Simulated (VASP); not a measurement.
Input of a VASP 6.6.1 run:

File INCAR:

```
ALGO     = Normal         # electronic algorithm
EDIFF    = 1E-6           # SCF threshold, eV
ENCUT    = 520            # plane-wave cutoff, eV
GGA      = PE             # functional
GGA_COMPAT= F            
ISIF     = 2              # what is computed and relaxed
ISMEAR   = 0              # smearing method
ISPIN    = 2              # spin polarisation
ISYM     = -1           
LASPH    = T              # aspherical terms in the spheres
LCHARG   = F              # write CHGCAR
LORBIT   = 11             # projections on sites
LREAL    = Auto         
LWAVE    = F              # write WAVECAR
MAGMOM   = 0 0 0 0.01 0 0 0 0 0 0 0 0 0 0 0.01 0 0 0.01 0 0.04 0 0.01 0 0 0 0.29 0 0.02 0 0 0 0.21 0 0.01 0 0 # initial moments
NBANDS   = 99             # bands
NELECT   = 143.0        
NELM     = 200            # most SCF steps
NUPDOWN  = 1.0            # fixed moment
PREC     = Accurate       # precision mode
SIGMA    = 0.01           # smearing width, eV
```

KPOINTS

```
explicit points
1
Reciprocal
  0.25000000   0.25000000   0.25000000 1
```

Contents of POSCAR:

```
B17HN18
1.0
    7.4650312844      0.0000000000      0.0000000000
   -3.7325156422      6.4649067324      0.0000000000
    0.0000000000      0.0000000000      6.4954828762
B N H
17 18 1
Direct
    0.1125707792      0.2225530942      0.2493853554
    0.2231500644      0.1104909666      0.7518133880
    0.1123262839      0.5555856021      0.2490618787
    0.2275472582      0.4466345297      0.7489549864
    0.1122377129      0.8890222736      0.2493083759
    0.2229616138      0.7780147278      0.7495703104
    0.4459839800      0.2228760725      0.2492269375
    0.5554485573      0.1103213554      0.7520952974
    0.4460243069      0.5555384404      0.2491786084
    0.4458781773      0.8890494760      0.2494872822
    0.5587966268      0.7793286224      0.7487884780
    0.7790753807      0.2225551832      0.2493787016
    0.8911991034      0.1149629355      0.7496861276
    0.7785911062      0.5555370093      0.2493824598
    0.8860540142      0.4476245764      0.7483407278
    0.7789725985      0.8888687441      0.2491374847
    0.8883691887      0.7778197028      0.7478414401
    0.1134551754      0.2234517588      0.7499070622
    0.2230794097      0.1116402424      0.2498841808
    0.1125791864      0.5561842608      0.7491209153
    0.2230978605      0.4449584544      0.2490154259
    0.1122085989      0.8888023856      0.7496520357
    0.2231591392      0.7783410318      0.2492459882
    0.4394908522      0.2107632469      0.7558378330
    0.5565049216      0.1116573663      0.2497522335
    0.4443569670      0.5650414041      0.7479955663
    0.5563834060      0.4448732579      0.2490285760
    0.4456442117      0.8886974898      0.7500182077
    0.5565467551      0.7784155493      0.2492745652
    0.7787322760      0.2238385151      0.7503187044
    0.8898386942      0.1117068455      0.2493292273
    0.7863821459      0.5639336508      0.7450842477
    0.8898225352      0.4449806583      0.2491750851
    0.7816458584      0.8939932591      0.7489811622
    0.8898236723      0.7784219839      0.2487578680
    0.5241109256      0.3710752566      0.7544736789
```

Potentials or basis: VASP PAW PBE potentials, release 64 (B, N, H).

The run is started by

```sh
$ cat potpaw_PBE.64/B/POTCAR potpaw_PBE.64/N/POTCAR potpaw_PBE.64/H/POTCAR > POTCAR
$ mpirun -np 1 vasp_std > vasp.out
```

(1) What does it give for the largest force?

## Answers

(1) 0.040 eV/Å.

Caveat: the cell carries a net charge on a neutralising background, which shifts energy and pressure; the total moment is fixed, so each spin has its own Fermi level and the state may be an excited one.

Cost: the PBE single point behind this (36 atoms in its input) needed 4.4 min of wall time on one MPI rank of Intel Xeon Platinum 8259CL (Skylake/Cascade Lake). The host was shared with other jobs.
